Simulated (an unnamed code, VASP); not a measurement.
## CoSi2 in VASP and in the unnamed code

```
CELL_PARAMETERS angstrom
3.61747 0.00000 0.00000
-1.80874 3.13282 0.00000
0.00000 0.00000 26.36401
ATOMIC_POSITIONS crystal
Si 0.00000 0.00000 0.58443
Si 0.33333 0.66667 0.64310
Si 0.66667 0.33333 0.69871
Si 0.00000 0.00000 0.76054
Co 0.66667 0.33333 0.60962
Co 0.33333 0.66667 0.73137
```

Alike in both runs: task single point; functional PBE; k mesh 12 × 12 × 1; occupations methfessel-paxton of order 1, width 0.1 eV; no spin polarisation.

|  | VASP | unnamed code |
| --- | --- | --- |
| version | VASP 6.6.1 | unnamed code |
| potentials or method | VASP PAW PBE potentials, release 64 (Si, Co) | scalar-relativistic, plane waves, PAW |
| plane-wave cutoff (eV) | 520 | 420 |
| valence electrons in the cell | 34 | 50 |

|  | VASP | unnamed code | unnamed code less VASP |
| --- | --- | --- | --- |
| gap on the k mesh at the Fermi level (eV) | none | none | - |
| rms of the force components (eV/Å) | 0.223 | 0.228 | +0.0047 |

A gap of «none» marks a metal or a gap that the smearing closes. VASP's potentials hold 34 valence electrons a cell and the unnamed code's 50, so a difference there can come from the potentials and not from the codes. The unnamed code's warnings: xc potential rough in thin density.

How long it took:

|  | VASP | unnamed code |
| --- | --- | --- |
| wall time | not given | 18 s |
| run on | 1 core | 4 threads |
| processor | Intel Xeon 8259CL | AMD EPYC (Zen 3) |
| launch command | `mpirun -np 1 vasp_std > vasp.out` | `dft run input.yaml --threads 4 --pin off --max-ram 10240MiB --backend cpu --events-out ev --progress --plain --runs-dir out` |

Each time is that of a single run on a host shared with other jobs, which can slow it. A time includes anything else that the run computed. The unnamed code was a development build.
